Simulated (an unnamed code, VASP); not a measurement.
# ZrSe2 in VASP and in the unnamed code

```xyz
3
Lattice="3.7980 0.0000 0.0000 -1.8990 3.2892 0.0000 0.0000 0.0000 6.1920" Properties=species:S:1:pos:R:3 pbc="T T T"
Zr    0.0000    0.0000    0.0000
Se    0.0000    2.1928    1.5480
Se    1.8990    1.0964    4.6440
```

Alike in both runs: task relaxation of cell and atoms; functional RPBE; k mesh 6 × 6 × 3; no spin polarisation.

|  | VASP | unnamed code |
| --- | --- | --- |
| version | VASP 6.6.1 | unnamed code |
| potentials or method | VASP PAW PBE potentials, release 64 (Zr_sv, Se), cutoff 500 eV | plane waves, PAW |
| occupations | gaussian, width 0.01 eV | fixed |
| valence electrons in the cell | 24 | 44 |

```csv
,VASP,unnamed code,unnamed code less VASP
relaxed volume (Å³/atom),32.79,34.94,+2.151
relaxed cell length with the largest relative difference (Å),7.682,8.185,+0.5034
```

VASP's potentials were made for PBE, not for RPBE. One of these differences is far larger than is usual between the two programs; its cause wasn't traced. VASP's potentials hold 24 valence electrons a cell and the unnamed code's 44, so a difference there can come from the potentials and not from the codes.

Noted on VASP's run: the volume moved by over 15 %.
